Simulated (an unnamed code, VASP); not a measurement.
## C: VASP beside the unnamed code

INCAR

```
SYSTEM = C
PREC     = Accurate       ! precision mode
ENCUT    = 520            ! plane-wave cutoff, eV
EDIFF    = 1E-7           ! SCF threshold, eV
ISMEAR   = 0              ! smearing method
SIGMA    = 0.03           ! smearing width, eV
LREAL    = .False.        ! projectors in reciprocal space
LASPH    = .True.         ! aspherical terms in the spheres
NELM     = 80             ! most SCF steps
ALGO     = Normal         ! electronic algorithm
ISIF     = 2              ! what is computed and relaxed
LWAVE    = .False.        ! write WAVECAR
LCHARG   = .False.        ! write CHGCAR
GGA      = PE             ! functional
IVDW     = 12             ! dispersion correction
NBANDS   = 11             ! bands
```

File KPOINTS:

```
regular mesh
0
Gamma
  16 16 16
  0 0 0
```

File POSCAR:

```
C
1.0
    0.0000000000      2.1895892675      3.4862287771
    1.2648346047      0.0000000000      3.4862287771
    1.2648346047      2.1895892675      0.0000000000
C
2
Direct
    0.1315530015      0.8684469985      0.1315530015
    0.8684469985      0.1315530015      0.8684469985
```

Input for the unnamed code:

```yaml
crystal:
  lattice:
    - [0.0, 2.1895892675, 3.4862287771]
    - [1.2648346047, 0.0, 3.4862287771]
    - [1.2648346047, 2.1895892675, 0.0]
  atoms:
    - { symbol: C, position: [0.1315530015, 0.8684469985, 0.1315530015] }
    - { symbol: C, position: [0.8684469985, 0.1315530015, 0.8684469985] }
basis:
  ecutwfc: 520.0
kpoints:
  mp_grid: { grid: [16, 16, 16] }
hamiltonian:
  xc: pbe
  pseudopotentials: { kind: paw, paw: { folder: soft_1 } }
  dispersion: d3bj
scf:
  occupations: { method: gaussian, width: 0.03 }
output:
  forces: true
  stress: true
  eigenvalues: true
```

Alike in both runs: task single point; functional PBE; dispersion D3(BJ); k mesh 16 × 16 × 16; occupations gaussian, width 0.03 eV; no spin polarisation.

|  | VASP | unnamed code |
| --- | --- | --- |
| version | VASP 6.6.1 | unnamed code |
| potentials or method | VASP PAW PBE potentials, release 64 (C) | scalar-relativistic, plane waves, PAW |
| plane-wave cutoff (eV) | 520 | 520 |
| valence electrons in the cell | 8 | 8 |

VASP gave:

```
gap on the k mesh at the Fermi level (eV) : none
rms of the force components (eV/Å)        : 12.436
```

Question: What did the unnamed code give for the same quantities?

Answer: gap on the k mesh at the Fermi level (eV): none; rms of the force components (eV/Å): 12.288.

Atom by atom the forces differ by 0.148 eV/Å (rms over components). A gap of «none» marks a metal or a gap that the smearing closes.

Cost of the runs:

- unnamed code: 3.4 s of wall time on 1 thread of an AMD EPYC 9R45 (Zen 5), started by `dft run input.yaml --threads 1 --pin off --max-ram 2048MiB --backend cpu --events-out ev --progress --plain --runs-dir out`.

Each time is that of a single run on a host shared with other jobs, which can slow it. A run may also have computed things that aren't shown. The unnamed code was a development build.
